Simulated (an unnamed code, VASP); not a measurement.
# Two plane-wave programs on Ir

```xyz
1
Lattice="0.0000 2.0765 1.6471 2.0765 0.0000 1.6471 2.0765 2.0765 0.0000" Properties=species:S:1:pos:R:3 pbc="T T T"
Ir    0.0000    0.0000    0.0000
```

Alike in both runs: task single point; functional LDA; k mesh 22 × 22 × 22; occupations gaussian, width 0.15 eV; no spin polarisation.

|  | VASP | unnamed code |
| --- | --- | --- |
| version | VASP 6.6.1 | unnamed code |
| potentials or method | VASP PAW LDA potentials, release 64 (Ir_sv_GW) | scalar-relativistic, plane waves, PAW |
| plane-wave cutoff (eV) | 560 | 420 |
| valence electrons in the cell | 17 | 17 |

```csv
,VASP,unnamed code,unnamed code less VASP
gap on the k mesh at the Fermi level (eV),none,none,-
pressure (GPa),-1.6,-1.1,+0.43
"traceless stress, the component that is largest in VASP (GPa)",33.38,33.62,+0.243
```

The unnamed code warns that its potentials were made for another functional, while VASP's fit it. LDA's correlation is that of Perdew and Zunger in VASP and of Perdew and Wang (1992) in the unnamed code. A gap of «none» marks a metal or a gap that the smearing closes.

Spin-orbit coupling is off throughout.

Time and hardware:

- unnamed code: 7.9 s of wall time on 1 thread of an Intel Xeon Platinum 8223CL (Skylake/Cascade Lake), started by `dft run input.yaml --threads 1 --pin off --max-ram 2048MiB --backend cpu --events-out ev --progress --plain --runs-dir out`.

Each time is that of a single run on a shared host, so it is rough. A time includes anything else that the run computed. The unnamed code was a development build. These times show the scale of the cost.
